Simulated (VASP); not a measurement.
# Ni (C2/c) in VASP: further runs

The runs below take Ni through single point, with LDA.

Program: VASP 6.6.1. These are calculated values, not measurements. Logs are shortened: lines on timing, memory, paths and dates and some standing lists are left out, and cuts for length are marked.

## Step 1: The cell of the first run

The typed cell holds 2 atoms: a = 4.227 Å, b = 4.227 Å, c = 2.420 Å, α = 97.87°, β = 97.87°, γ = 147.46°.

## Step 2: Single point, LDA

The input, INCAR:

```
PREC = Accurate
ENCUT = 600
EDIFF = 1E-6
ISMEAR = -1
SIGMA = 0.1
LREAL = False
LASPH = True
NELM = 120
ALGO = Normal
ISIF = 2
LWAVE = False
LCHARG = False
GGA = CA
NBANDS = 17
ISYM = 0
GGA_COMPAT = False
```

The input, KPOINTS:

```
regular mesh
0
Gamma
  15 15 10
```

The input, POSCAR:

```
Ni
1.0
   -2.8689711766      2.8693822402      1.1841905167
    2.8693822402     -2.8689711766      1.1841905167
    1.4922226764      1.4922226764     -1.1834376530
Ni
2
Direct
    0.0000233866      0.9999766134      1.0000000000
    0.7499766134      0.2500233866      0.5000000000
```

Potentials or basis: VASP PAW LDA potentials, release 64 (Ni).

On the command line:

```console
$ cat potpaw_LDA.64/Ni/POTCAR > POTCAR
$ mpirun -np 1 vasp_std > vasp.out
```

OUTCAR:

```text
PREC = Accurate
   ENCUT = 600
   EDIFF = 1E-6
   ISMEAR = -1
   LREAL = False
   LASPH = True
   NELM = 120
   ISIF = 2
   GGA = CA
   ISYM = 0

 ion  position               nearest neighbor table
   1  0.000  1.000  0.000-   2 2.36   2 2.36   2 2.36   2 2.36   2 2.90   2 2.90   2 2.90   2 2.90

   2  0.750  0.250  0.500-   1 2.36   1 2.36   1 2.36   1 2.36   1 2.90   1 2.90   1 2.90   1 2.90

IMPORTANT INFORMATION: All symmetrisations will be switched off!
NOSYMM: (Re-)initialisation of all symmetry stuff for point group C_1.

----------------------------------------------------------------------------------------

                                     Primitive cell

  volume of cell :      20.2830

  direct lattice vectors                    reciprocal lattice vectors
    -2.868971177  2.869382240  1.184190517     0.080272753  0.254538771  0.422171246
     2.869382240 -2.868971177  1.184190517     0.254538771  0.080272753  0.422171246
     1.492222676  1.492222676 -1.183437653     0.335024520  0.335024520 -0.000116296

  length of vectors
     4.226896880  4.226896880  2.419500302     0.499461972  0.499461972  0.473796234

  position of ions in fractional coordinates (direct lattice)
     0.000023387  0.999976613  0.000000000
     0.749976613  0.250023387  0.500000000

  ion indices of the primitive-cell ions
   primitive index   ion index
                 1           1
                 2           2

----------------------------------------------------------------------------------------

 KPOINTS: regular mesh

Automatic generation of k-mesh.
 Grid dimensions read from file:
 generate k-points for:   15   15   10

 Generating k-lattice:

  Cartesian coordinates                     Fractional coordinates (reciprocal lattice)
     0.005351517  0.016969251  0.028144750     0.066666667  0.000000000  0.000000000
     0.016969251  0.005351517  0.028144750     0.000000000  0.066666667  0.000000000
     0.033502452  0.033502452 -0.000011630    -0.000000000 -0.000000000  0.100000000

  Length of vectors
     0.033297465  0.033297465  0.047379623

  Shift w.r.t. Gamma in fractional coordinates (k-lattice)
     0.000000000  0.000000000  0.000000000

 Subroutine IBZKPT returns following result:
 ===========================================

 Found   1126 irreducible k-points:

 Following reciprocal coordinates:
            Coordinates               Weight
  0.000000  0.000000  0.000000      1.000000
  0.066667  0.000000  0.000000      2.000000
  0.000000 -0.066667 -0.000000      2.000000
  0.133333  0.000000  0.000000      2.000000
  0.000000 -0.133333 -0.000000      2.000000
  0.200000  0.000000  0.000000      2.000000
[... 16 lines left out ...]
  0.333333  0.066667  0.000000      2.000000
 -0.066667 -0.333333  0.000000      2.000000
 [... further k-points ...]
   k-points           NKPTS =   1126   k-points in BZ     NKDIM =   1126   number of bands    NBANDS=     17
   number of dos      NEDOS =    301   number of ions     NIONS =      2
   total plane-waves  NPLWV =  25920
   dimension x,y,z NGX =    36 NGY =   36 NGZ =   20
   dimension x,y,z NGXF=    72 NGYF=   72 NGZF=   40
   ions per type =               2
   NGX,Y,Z   is equivalent  to a cutoff of  14.16, 14.16, 13.74 a.u.
   NGXF,Y,Z  is equivalent  to a cutoff of  28.32, 28.32, 27.48 a.u.
 SYSTEM =  unknown system
   PREC   = accura    normal or accurate (medium, high low for compatibility)
   ISTART =      0    job   : 0-new  1-cont  2-samecut
   ICHARG =      2    charge: 1-file 2-atom 10-const
   ISPIN  =      1    spin polarized calculation?
   LNONCOLLINEAR =      F non collinear calculations
   LSORBIT =      F    spin-orbit coupling
   LASPH  =      T    aspherical Exc in radial PAW
   ENCUT  =  600.0 eV  44.10 Ry    6.64 a.u.   8.44  8.44  4.83*2*pi/ulx,y,z
   NELM   =    120;   NELMIN=  2; NELMDL= -5     # of ELM steps
   EDIFF  = 0.1E-05   stopping-criterion for ELM
   LREAL  =      F    real-space projection
   EDIFFG = 0.1E-04   stopping-criterion for IOM
   NSW    =      0    number of steps for IOM
   IBRION =     -1    ionic relax: 0-MD 1-quasi-New 2-CG
   NFREE  =      0    steps in history (QN), initial steepest desc. (CG)
   ISIF   =      2    stress and relaxation
   ISYM   =      0    0-nonsym 1-usesym 2-fastsym
   POTIM  = 0.5000    time-step for ionic-motion
   TEBEG  =    0.0;   TEEND  =   0.0 temperature during run
   PSTRESS=    0.0 pullay stress
   NELECT =      20.0000    total number of electrons
   NUPDOWN=      -1.0000    fix difference up-down
   EMIN   =  10.00;   EMAX   =-10.00  energy-range for DOS
   EFERMI =   0.00;   METHOD = LEGACY
   ISMEAR =    -1;   SIGMA  =   0.10  broadening in eV -4-tet -1-fermi 0-gaus
   EFERMI_NEDOS =   21; number of points for ismear=-14 and -15
   IALGO  =     38    algorithm
   IMIX   =      4    mixing-type and parameters
     AMIX     =   0.40;   BMIX     =  1.00
     AMIX_MAG =   1.60;   BMIX_MAG =  1.00
  volume/ion in A,a.u.               =      10.14        68.44
  Fermi-wavevector in a.u.,A,eV,Ry     =   1.629449  3.079212 36.124878  2.655104
  Thomas-Fermi vector in A             =   2.721913
   LORBIT       =      0    0 simple, 1 ext, 2 COOP (PROOUT), +10 PAW based schemes
   GGA     = CA    functional components
   LHFCALC =     F    Hartree Fock is set to
   AEXX    =    0.0000 exact exchange contribution
   IVDW    =     0    specifies the selected vdW correction
   LEPSILON=     F    determine dielectric tensor
   LRPA    =     F    only Hartree local field effects (RPA)
 non-spin polarized calculation
  energy-cutoff  :      600.00
  volume of cell :       20.28
 maximum number of plane-waves:       696
 NGX is ok and might be reduce to    36

 number of electron      20.0000005 magnetization

 Free energy of the ion-electron system (eV)
  ---------------------------------------------------
  ext. energy  EPLUGINS =         0.00000000
  ---------------------------------------------------
  free energy    TOTEN  =       -13.01370984 eV

  energy without entropy =      -12.85728861  energy(sigma->0) =      -12.93549923

 E-fermi :   9.9611     XC(G=0): -14.0247

 val. band max:        9.9606484066   @ k =  -0.0667   0.4000   0.2000
 cond. band min:       9.9616453161   @ k =   0.4667   0.1333  -0.2000
 fundamental gap:      0.0009969096
 Fermi energy:         9.9610593907

 k-point     1 :       0.0000    0.0000    0.0000
  band No.  band energies     occupation
      1       0.6188      2.00000
      2       5.0821      2.00000
      3       7.3847      2.00000
      4       7.7520      2.00000
      5       8.2025      2.00000
      6       8.2184      2.00000
[... 9 lines left out ...]
     16      36.0736      0.00000
     17      37.7942      0.00000

 k-point     2 :       0.0667    0.0000    0.0000
  band No.  band energies     occupation
      1       0.7988      2.00000
      2       5.1901      2.00000
      3       7.4223      2.00000
      4       7.7932      2.00000
      5       8.1483      2.00000
      6       8.1849      2.00000
[... 9 lines left out ...]
     16      34.9717      0.00000
     17      36.1220      0.00000

 k-point     3 :       0.0000   -0.0667   -0.0000
  band No.  band energies     occupation
      1       0.7988      2.00000
      2       5.1901      2.00000
      3       7.4223      2.00000
      4       7.7932      2.00000
      5       8.1483      2.00000
      6       8.1849      2.00000
[... 9 lines left out ...]
     16      34.9717      0.00000
     17      36.1220      0.00000

 k-point     4 :       0.1333    0.0000    0.0000
  band No.  band energies     occupation
      1       1.3272      2.00000
      2       5.4831      2.00000
      3       7.4212      2.00000
      4       7.7372      2.00000
      5       7.8151      2.00000
      6       8.0018      2.00000
[... 9 lines left out ...]
     16      32.8332      0.00000
     17      35.1083      0.00000

 k-point     5 :       0.0000   -0.1333   -0.0000
  band No.  band energies     occupation
      1       1.3272      2.00000
      2       5.4831      2.00000
      3       7.4212      2.00000
      4       7.7372      2.00000
      5       7.8151      2.00000
      6       8.0018      2.00000
[... 9 lines left out ...]
     16      32.8332      0.00000
     17      35.1083      0.00000

 k-point     6 :       0.2000    0.0000    0.0000
  band No.  band energies     occupation
      1       2.1635      2.00000
      2       5.8462      2.00000
      3       6.9348      2.00000
      4       7.5137      2.00000
      5       7.7246      2.00000
      6       7.9935      2.00000
[... 9 lines left out ...]
     16      31.0891      0.00000
     17      33.8240      0.00000
[... 281 lines left out ...]
 k-point    21 :       0.2667    0.0667    0.0000
  band No.  band energies     occupation
      1       4.1745      2.00000
      2       6.0038      2.00000
      3       6.1952      2.00000
      4       7.3700      2.00000
      5       7.5268      2.00000
      6       8.4266      2.00000
[... 9 lines left out ...]
     16      28.4307      0.00000
     17      31.7246      0.00000

 k-point    22 :      -0.0667   -0.2667   -0.0000
  band No.  band energies     occupation
      1       4.1745      2.00000
      2       6.0038      2.00000
      3       6.1952      2.00000
      4       7.3700      2.00000
      5       7.5268      2.00000
      6       8.4266      2.00000
[... 9 lines left out ...]
     16      28.4307      0.00000
     17      31.7246      0.00000

 k-point    23 :       0.3333    0.0667    0.0000
  band No.  band energies     occupation
      1       4.9341      2.00000
      2       5.8174      2.00000
      3       6.0505      2.00000
      4       7.2614      2.00000
      5       7.7808      2.00000
      6       8.3825      2.00000
[... 9 lines left out ...]
     16      27.5570      0.00000
     17      30.8568      0.00000

 k-point    24 :      -0.0667   -0.3333    0.0000
  band No.  band energies     occupation
      1       4.9341      2.00000
      2       5.8174      2.00000
      3       6.0505      2.00000
      4       7.2614      2.00000
      5       7.7808      2.00000
      6       8.3825      2.00000
[... 9 lines left out ...]
     16      27.5570      0.00000
     17      30.8568      0.00000

 [... further k-points ...]

------------------------ aborting loop because EDIFF is reached ----------------------------------------

  FORCE on cell =-STRESS in cart. coord.  units (eV):
  Direction    XX          YY          ZZ          XY          YZ          ZX
  --------------------------------------------------------------------------------------
  -------------------------------------------------------------------------------------
  Total       -0.0158013     -0.0158034     -0.0230738      0.0108497      0.0009553      0.0009519
  in kB       -1.2481602     -1.2483253     -1.8226276      0.8570269      0.0754594      0.0751943
  external PRESSURE =      -1.4397044 kB  Pullay stress =       0.0000000 kB

 VOLUME and BASIS-vectors are now :
 -----------------------------------------------------------------------------
  energy-cutoff  :      600.00
  volume of cell :       20.28
      direct lattice vectors                 reciprocal lattice vectors
    -2.868971177  2.869382240  1.184190517     0.080272753  0.254538771  0.422171246
     2.869382240 -2.868971177  1.184190517     0.254538771  0.080272753  0.422171246
     1.492222676  1.492222676 -1.183437653     0.335024520  0.335024520 -0.000116296

 POSITION                                       TOTAL-FORCE (eV/Angst)
 -----------------------------------------------------------------------------------
      2.86925     -2.86884      1.18419        -0.000211      0.000211     -0.000000
     -0.68814      2.18077      0.59247         0.000211     -0.000211      0.000000
 -----------------------------------------------------------------------------------
    total drift:                               -0.000002      0.000003     -0.000000

  FREE ENERGIE OF THE ION-ELECTRON SYSTEM (eV)
  ---------------------------------------------------
  free  energy   TOTEN  =       -13.0137098395 eV

  energy  without entropy=      -12.8572886127  energy(sigma->0) =      -12.93549923
```

It took 7 min on 1 thread of Oxide Virtual Turin-like, shared host; peak memory 0.46 GiB.

Results:

| Item | Value |
| --- | --- |
| Free energy | -13.0137 eV |
| Pressure | -0.1 GPa |
| Band gap on the k mesh | zero (bands 10 and 11 overlap by 0.79 eV) |

Stress tensor (GPa, compression positive):
```
-0.12  0.09  0.01
 0.09 -0.12  0.01
 0.01  0.01 -0.18
```

Caveat: the run has no spin polarisation.

## Step 3: Single point, LDA (9.33 Å³/atom)

This run uses another cell than the first one, of 9.33 Å³/atom.

The input, INCAR:

```
PREC = Accurate
ENCUT = 600
EDIFF = 1E-6
ISMEAR = -1
SIGMA = 0.1
LREAL = F
LASPH = T
NELM = 120
ALGO = Normal
ISIF = 2
LWAVE = F
LCHARG = F
GGA = CA
NBANDS = 17
GGA_COMPAT = F
```

The input, KPOINTS:

```
Automatic mesh
0
Gamma
  17 17 17
```

The input, POSCAR:

```
Ni
1.0
   -2.7903293091      2.7907291049      1.1517304647
    2.7907291049     -2.7903293091      1.1517304647
    1.4513191013      1.4513191013     -1.1509982378
Ni
2
Direct
    0.0000233866      0.9999766134      1.0000000000
    0.7499766134      0.2500233866      0.5000000000
```

Potentials or basis: VASP PAW LDA potentials, release 64 (Ni).

On the command line:

```console
$ cat potpaw_LDA.64/Ni/POTCAR > POTCAR
$ mpirun -np 1 vasp_std > vasp.out
```

OUTCAR:

```text
PREC = Accurate
   ENCUT = 600
   EDIFF = 1E-6
   ISMEAR = -1
   LREAL = F
   LASPH = T
   NELM = 120
   ISIF = 2
   GGA = CA

 ion  position               nearest neighbor table
   1  0.000  1.000  0.000-   2 2.30   2 2.30   2 2.30   2 2.30   2 2.82   2 2.82   2 2.82   2 2.82

   2  0.750  0.250  0.500-   1 2.30   1 2.30   1 2.30   1 2.30   1 2.82   1 2.82   1 2.82   1 2.82

  LATTYP: Found a base centered monoclinic cell.
 ALAT       =     2.3034609988
[... 673 lines left out ...]
 [... further k-points ...]

------------------------ aborting loop because EDIFF is reached ----------------------------------------

  FORCE on cell =-STRESS in cart. coord.  units (eV):
  Direction    XX          YY          ZZ          XY          YZ          ZX
  --------------------------------------------------------------------------------------
  -------------------------------------------------------------------------------------
  Total        2.9295513      2.9295513      2.8480166      0.0575557     -0.0059753     -0.0059753
  in kB      251.5310388    251.5310388    244.5304763      4.9417245     -0.5130384     -0.5130386
  external PRESSURE =     249.1975179 kB  Pullay stress =       0.0000000 kB

 VOLUME and BASIS-vectors are now :
 -----------------------------------------------------------------------------
  energy-cutoff  :      600.00
  volume of cell :       18.66
      direct lattice vectors                 reciprocal lattice vectors
    -2.790329309  2.790729105  1.151730465     0.082535138  0.261712621  0.434069603
     2.790729105 -2.790329309  1.151730465     0.261712621  0.082535138  0.434069603
     1.451319101  1.451319101 -1.150998238     0.344466758  0.344466758 -0.000119573

 POSITION                                       TOTAL-FORCE (eV/Angst)
 -----------------------------------------------------------------------------------
      2.79060     -2.79020      1.15173         0.002444     -0.002444     -0.000000
     -0.66927      2.12099      0.57623        -0.002444      0.002444      0.000000
 -----------------------------------------------------------------------------------
    total drift:                                0.000000      0.000000     -0.000000

  FREE ENERGIE OF THE ION-ELECTRON SYSTEM (eV)
  ---------------------------------------------------
  free  energy   TOTEN  =       -12.8969066980 eV

  energy  without entropy=      -12.7506028155  energy(sigma->0) =      -12.82375476
```

stdout:

```text
POSCAR found type information on POSCAR Ni
 POSCAR found :  1 types and       2 ions
 scaLAPACK will be used
 LDA part: xc-table for (Slater(with rela. corr.)+CA(PZ))
 , standard interpolation
 POSCAR, INCAR and KPOINTS ok, starting setup
 FFT: planning ... GRIDC
 FFT: planning ... GRID_SOFT
 FFT: planning ... GRID
 WAVECAR not read
 entering main loop
```

It took 5.9 min on 1 thread of Oxide Virtual Turin-like, shared host; peak memory 0.48 GiB.

Results:

```
Free energy            : -12.8969 eV
Pressure               : 24.9 GPa
Largest force          : 0.003 eV/Å
Band gap on the k mesh : zero (bands 10 and 11 overlap by 0.92 eV)
```

Forces on the atoms (eV/Å):
```
Ni   0.002 -0.002  0.000
Ni  -0.002  0.002  0.000
```

Stress tensor (GPa, compression positive):
```
25.15  0.49 -0.05
 0.49 25.15 -0.05
-0.05 -0.05 24.45
```

Caveat: the cell stands under pressure; the run has no spin polarisation. Spin polarisation is off, so any magnetic state and its effect on volume and gap are missing.

## Step 4: Single point, LDA (10.14 Å³/atom)

The input, INCAR:

```
SYSTEM = Ni
PREC     = Accurate       ! precision mode
ENCUT    = 600            ! plane-wave cutoff, eV
EDIFF    = 1E-6           ! SCF threshold, eV
ISMEAR   = -1             ! smearing method
SIGMA    = 0.1            ! smearing width, eV
LREAL    = .FALSE.        ! projectors in reciprocal space
LASPH    = .TRUE.         ! aspherical terms in the spheres
NELM     = 120            ! most SCF steps
ALGO     = Normal         ! electronic algorithm
ISIF     = 2              ! what is computed and relaxed
LWAVE    = .FALSE.        ! write WAVECAR
LCHARG   = .FALSE.        ! write CHGCAR
NBANDS   = 17             ! bands
GGA_COMPAT= .FALSE.
```

The input, KPOINTS:

```
regular mesh
0
G
  17 17 17
  0 0 0
```

The input, POSCAR:

```
Ni
1.0
   -2.8689711766      2.8693822402      1.1841905167
    2.8693822402     -2.8689711766      1.1841905167
    1.4922226764      1.4922226764     -1.1834376530
Ni
2
Direct
    0.0000233866      0.9999766134      1.0000000000
    0.7499766134      0.2500233866      0.5000000000
```

On the command line:

```console
$ cat potpaw_LDA.64/Ni/POTCAR > POTCAR
$ mpirun -np 1 vasp_std > vasp.out
```

It took 12 min on 1 thread of Oxide Virtual Turin-like, shared host; peak memory 0.5 GiB.

The run converged. Its results:

| Property | Result |
| --- | --- |
| Free energy | -13.0136 eV |
| Pressure | -0.1 GPa |
| Band gap on the k mesh | zero (bands 10 and 11 overlap by 0.80 eV) |

Forces on the atoms (eV/Å):
```
Ni   0.002 -0.002  0.000
Ni  -0.002  0.002  0.000
```

Stress tensor (GPa, compression positive):
```
-0.19  0.12 -0.04
 0.12 -0.19 -0.04
-0.04 -0.04 -0.06
```

Levels at points of the mesh, in eV from the Fermi level:
| k point | band 7 | band 8 | band 9 | band 10 | band 11 | band 12 | band 13 | band 14 |
| --- | --- | --- | --- | --- | --- | --- | --- | --- |
| (0.00, 0.00, 0.00) | -1.66 | -1.46 | -0.60 | -0.59 | -0.57 | -0.01 | 6.10 | 23.10 |

Caveat: the run has no spin polarisation.

## Step 5: Overview

| cell | k mesh | gap on the mesh (eV) | pressure (GPa) |
| --- | --- | --- | --- |
| a = 4.227, b = 4.227, c = 2.420 Å, angles 97.9, 97.9, 147.5°, 2 atoms | 15 × 15 × 10 | none | -0.1 |
| a = 4.111, b = 4.111, c = 2.353 Å, angles 97.9, 97.9, 147.5°, 2 atoms | 17 × 17 × 17 | none | 24.9 |
| a = 4.227, b = 4.227, c = 2.420 Å, angles 97.9, 97.9, 147.5°, 2 atoms | 17 × 17 × 17 | none | -0.1 |

Alike in all rows: task single point; level LDA; potentials or basis VASP PAW LDA potentials, release 64 (Ni); no spin polarisation; cutoff (eV) 600; smearing fermi-dirac 0.1 eV.

Caveats: the run has no spin polarisation; the cell stands under pressure (at least some runs).

Absolute energies hang on the potentials; compare differences alone.
